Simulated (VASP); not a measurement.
TiSi2:

```xyz
6
Lattice="0.0000 4.1175 4.2629 2.3895 0.0000 4.2629 2.3895 4.1175 0.0000" Properties=species:S:1:pos:R:3 pbc="T T T"
Ti    3.5843    6.1763    6.3943
Ti    2.3895    4.1175    4.2629
Si    1.1948    3.3975    2.1314
Si    1.1948    0.7200    2.1314
Si    2.3895    1.3387    4.2629
Si    2.3895    6.8963    4.2629
```

Base run:

* Program: VASP 6.6.1
* Functional: PBE
* Potentials or basis: VASP PAW PBE potentials, release 64 (Ti_sv, Si)
* Cutoff: 520 eV
* k mesh: 7 × 7 × 7
* Occupations: fermi-dirac, width 0.05 eV
* Spin: no spin polarisation
* Hubbard terms: Ti d U = 4.0 eV

Its results: band gap on the k mesh zero (bands 20 and 21 overlap by 1.94 eV); pressure 6.9 GPa; largest force 0.114 eV/Å.

Q: After a change of settings the same cell gave: band gap on the k mesh zero (bands 20 and 21 overlap by 1.88 eV); pressure 4.4 GPa; largest force 0.047 eV/Å. Which change was it?
A. hubbard terms from Ti d U = 4.0 eV to Ti d U = 3.0 eV
B. hubbard terms from Ti d U = 4.0 eV to Ti d U = 3.0 eV; further incar settings from ALGO = Normal; EDIFF = 1e-07; NBANDS = 29 to ALGO = Normal; EDIFF = 1e-06; NBANDS = 29
C. hubbard terms from Ti d U = 4.0 eV to Ti d U = 2.0 eV

A: C.

Caveats: the cell stands under pressure; U without spin polarisation on a metal has little footing; the U is typed as a test and isn't derived for this compound.

Cost: 5 timed runs behind this (PBE+U single point; inputs of 6 atoms) took 82 s to 5.2 min of wall time each (median 1.7 min), on one MPI rank of Intel Xeon 6975P-C (Granite Rapids) or Intel Xeon 8259CL. Launch command: `mpirun -np 1 vasp_std > vasp.out`. The hosts were shared with other jobs.
